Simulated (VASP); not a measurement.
Runs of VASP 6.6.1 on SiGe. The structure is hexagonal, space group P6_3/mmc (No. 194). The conventional cell has a = 4.181 Å, b = 4.181 Å, c = 5.521 Å, α = 90.00°, β = 90.00°, γ = 120.00°. Within 3.2 Å of Ge (site symmetry -6m2) lie 5 Si at 2.41 to 2.76 Å. Si (site symmetry -6m2) has 5 Ge at 2.41 to 2.76 Å within 3.2 Å. 

```tsv
level	potentials or basis	spin	k mesh	cutoff (eV)	smearing	grid for exact exchange (PRECFOCK)	share of exact exchange	screening parameter	gap on the mesh (eV)	pressure (GPa)
PBE	VASP PAW PBE potentials, release 64 (Ge_d, Si)	off	6 × 6 × 4	500	fermi-dirac 0.02 eV	-	-	-	none	1.8
PBE	VASP PAW PBE potentials, release 64 (Ge_d, Si)	off	6 × 6 × 4	500	methfessel-paxton 0.2 eV	-	-	-	none	1.8
PBE	VASP PAW PBE potentials, release 64 (Ge_d, Si)	off	6 × 6 × 4	500	methfessel-paxton 0.05 eV	-	-	-	none	1.8
HSE06	VASP PAW PBE potentials, release 64 (Ge_d, Si)	off	6 × 6 × 2	520	fermi-dirac 0.02 eV	Normal	0.25	0.2079 1/Å	none	(a)
HSE06	VASP PAW PBE potentials, release 64 (Ge_d, Si)	off	2 × 2 × 2	410	fermi-dirac 0.02 eV	Normal	0.25	0.2079 1/Å	none	2.5
LDA	VASP PAW LDA potentials, release 64 (Ge_d, Si)	off	6 × 6 × 4	500	fermi-dirac 0.02 eV	-	-	-	none	-2.2
PBE	VASP PAW PBE potentials, release 64 (Ge_d, Si)	collinear, zero start	6 × 6 × 4	500	fermi-dirac 0.02 eV	-	-	-	none	1.8
PBE	VASP PAW PBE potentials, release 64 (Ge_d, Si)	off	6 × 6 × 4	520	fermi-dirac 0.02 eV	-	-	-	none	1.9
PBE	VASP PAW PBE potentials, release 64 (Ge_d, Si)	off	8 × 8 × 1	500	fermi-dirac 0.02 eV	-	-	-	none	(b)
```

Alike in all rows: task single point; cell as given.

Question: Fill in the values left out.

Answer: (a) 1.3; (b) 0.3.

Caveats: some runs use coarse meshes; the PAW data sets were made with another functional, which shifts forces and pressure a little (at least some runs).

A k mesh can miss the band edges, and the runs leave out spin-orbit coupling on Ge.

A gap of «none» marks levels without a gap at the run's occupations.

Wall times with 4 atoms in the input: LDA single point, 15 s; PBE single point (6 runs), 9.8 to 35 s each; HSE06 single point (2 runs), 79 s to 67 min each. They ran on one MPI rank of Intel Xeon 6975P-C (Granite Rapids) or Intel Xeon Platinum 8259CL (Skylake/Cascade Lake). Launch command: `mpirun -np 1 vasp_std > vasp.out`. Each time covers all that its run computed. The hosts were shared, so the times are rough.
